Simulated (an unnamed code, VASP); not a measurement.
## Two plane-wave programs on SnO

```
CELL_PARAMETERS angstrom
3.80200 0.00950 0.00000
0.00950 3.80200 0.00000
0.00000 0.00000 4.83600
ATOMIC_POSITIONS crystal
Sn 0.00000 0.50000 0.23850
Sn 0.50000 0.00000 0.76150
O 0.00000 0.00000 0.00000
O 0.50000 0.50000 0.00000
```

Change from the starting cell: strain +0.0050 x Voigt [0, 0, 0, 0, 0, 1], atoms carried along.

Alike in both runs: task single point; functional PBEsol; k mesh 12 × 12 × 10; occupations gaussian, width 0.15 eV; no spin polarisation.

|  | VASP | unnamed code |
| --- | --- | --- |
| version | VASP 6.6.1 | unnamed code |
| potentials or method | VASP PAW PBE potentials, release 64 (Sn_d, O) | scalar-relativistic, plane waves, PAW |
| plane-wave cutoff (eV) | 520 | 420 |
| valence electrons in the cell | 40 | 40 |

|  | VASP | unnamed code | unnamed code less VASP |
| --- | --- | --- | --- |
| gap on the k mesh at the Fermi level (eV) | none | none | - |
| pressure (GPa) | 0.2 | -0.1 | -0.23 |
| traceless stress, the component that is largest in VASP (GPa) | -0.42 | -0.42 | -0.002 |
| rms of the force components (eV/Å) | 0.060 | 0.025 | -0.0350 |

VASP's potentials were made for PBE, not for PBEsol. Atom by atom the forces differ by 0.035 eV/Å (rms over components). A gap of «none» marks a metal or a gap that the smearing closes.

How long it took:

|  | VASP | unnamed code |
| --- | --- | --- |
| wall time | not given | 49 s |
| run on | 1 core | 1 thread |
| processor | AMD EPYC 9R45 (Zen 5) | Intel Xeon at 2.5 GHz (Skylake/Cascade Lake) |
| launch command | `mpirun -np 1 vasp_std > vasp.out` | `dft run input.yaml --threads 1 --pin off --max-ram 2560MiB --backend cpu --events-out ev --progress --plain --runs-dir out` |

Each time is that of a single run on a shared host, so it is rough. A run may also have computed things that aren't shown. The unnamed code was a development build.
